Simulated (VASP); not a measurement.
ZnCdTeS4: single point with PBE

Crystal: ZnCdTeS4.

```
Zn Cd Te S
1.0
    -2.86401    2.86401    5.54389
     2.86401   -2.86401    5.54389
     2.86401    2.86401   -5.54389
Zn Cd Te S
1 1 1 4
Direct
  0.25000 0.75000 0.50000
  0.75000 0.25000 0.50000
  0.50000 0.50000 0.00000
  0.11961 0.09165 0.45874
  0.63291 0.66086 0.54126
  0.33914 0.88039 0.97205
  0.90835 0.36709 0.02795
```

The cell was generated, and may not be a known phase.

- Program: VASP 6.6.1
- Task: single point
- Functional: PBE
- Potentials or basis: VASP PAW PBE potentials, release 64 (Zn, Cd, Te, S)
- Cutoff: 500 eV
- k mesh: 3 × 3 × 3
- Occupations: gaussian, width 0.15 eV
- Spin: no spin polarisation
- Dipole correction: no
- Further INCAR settings: ALGO = Normal; EDIFF = 1e-06; NBANDS = 36

```
Pressure               : 0.2 GPa
Largest force          : 0.117 eV/Å
Band gap on the k mesh : 0.97 eV (least direct gap 1.45 eV)
```

Forces in eV/Å, atoms in the order of the input:
```
Zn   0.000  0.000  0.000
Cd   0.000  0.000  0.000
Te   0.000  0.000  0.000
S   -0.079  0.072  0.048
S    0.079 -0.072  0.048
S   -0.072 -0.079 -0.048
S    0.072  0.079 -0.048
```

Stress tensor (GPa, compression positive):
```
0.13 0.00 0.00
0.00 0.13 0.00
0.00 0.00 0.37
```

Levels at points of the mesh, in eV from the valence-band top:
| k point | band 25 | band 26 | band 27 | band 28 | band 29 | band 30 |
| --- | --- | --- | --- | --- | --- | --- |
| (0.00, 0.00, 0.00) | -0.82 | -0.73 | -0.67 | 0.97 | 1.89 | 1.89 |

It took 72 s on 1 thread of Intel Xeon 8481C, on a shared host, peak memory 0.37 GiB.

Caveat: spin-orbit coupling is left out, which moves the levels of the heavy elements. A k mesh can miss the band edges.
